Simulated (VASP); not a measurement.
Wanted: the native input for a VASP 6.6.1 run.

| Property | Result |
| --- | --- |
| Task | single point |
| Functional | r2SCAN |
| Potentials or basis | VASP PAW PBE potentials, release 64 (Ti_sv, O) |
| Cutoff | 520 eV |
| k mesh | 6 × 6 × 6 |
| Occupations | gaussian, width 0.02 eV |
| Spin | no spin polarisation |
| Dipole correction | no |
| Further INCAR settings | ALGO = Normal; EDIFF = 1e-06; NBANDS = 60 |

The system is TiO2.

```
CELL_PARAMETERS angstrom
0.00000 4.17867 4.17867
4.17867 0.00000 4.17867
4.17867 4.17867 0.00000
ATOMIC_POSITIONS crystal
Ti 0.62500 0.62500 0.12500
Ti 0.12500 0.62500 0.62500
Ti 0.62500 0.12500 0.62500
Ti 0.62500 0.62500 0.62500
O 0.39078 0.39078 0.39078
O 0.39078 0.82767 0.39078
O 0.39078 0.39078 0.82767
O 0.82767 0.39078 0.39078
O 0.85922 0.85922 0.42233
O 0.42233 0.85922 0.85922
O 0.85922 0.42233 0.85922
O 0.85922 0.85922 0.85922
```

These files were run (other wordings do the same):

POSCAR

```
TiO2
1.0
    0.0000000000      4.1786655640      4.1786655640
    4.1786655640      0.0000000000      4.1786655640
    4.1786655640      4.1786655640      0.0000000000
Ti O
4 8
Direct
    0.6250000000      0.6250000000      0.1250000000
    0.1250000000      0.6250000000      0.6250000000
    0.6250000000      0.1250000000      0.6250000000
    0.6250000000      0.6250000000      0.6250000000
    0.3907766822      0.3907766822      0.3907766822
    0.3907766822      0.8276699535      0.3907766822
    0.3907766822      0.3907766822      0.8276699535
    0.8276699535      0.3907766822      0.3907766822
    0.8592233178      0.8592233178      0.4223300465
    0.4223300465      0.8592233178      0.8592233178
    0.8592233178      0.4223300465      0.8592233178
    0.8592233178      0.8592233178      0.8592233178
```

INCAR.step1

```
ALGO = Normal ; EDIFF = 1E-4
ENCUT = 520 ; GGA = PE
ISMEAR = 0 ; LASPH = True
LCHARG = False ; LREAL = False
LWAVE = True ; NBANDS = 60
NELM = 60 ; PREC = Accurate
SIGMA = 0.02
```

INCAR.step2

```
ALGO = Normal ; EDIFF = 1E-6
ENCUT = 520 ; ISIF = 2
ISMEAR = 0 ; ISTART = 1
LASPH = True ; LCHARG = False
LMIXTAU = True ; LREAL = False
LWAVE = False ; METAGGA = R2SCAN
NBANDS = 60 ; NELM = 60
PREC = Accurate ; SIGMA = 0.02
```

KPOINTS

```
k-points
0
Gamma
  6 6 6
```

Potentials or basis: VASP PAW PBE potentials, release 64 (Ti_sv, O).

Command:

```bash
$ cat potpaw_PBE.64/Ti_sv/POTCAR potpaw_PBE.64/O/POTCAR > POTCAR
$ cp INCAR.step1 INCAR
$ mpirun -np 1 vasp_std > vasp.out
$ cp INCAR.step2 INCAR
$ mpirun -np 1 vasp_std > vasp.out
```

It gave:

* Pressure: 1.3 GPa
* Largest force: 0.095 eV/Å
* Band gap on the k mesh: 2.20 eV (least direct gap 2.24 eV)

Caveat: the PAW data sets were made with another functional, which shifts forces and pressure a little.

It took 26 min on 1 thread of AMD EPYC 7R13, with other jobs on the host, peak memory 0.42 GiB.
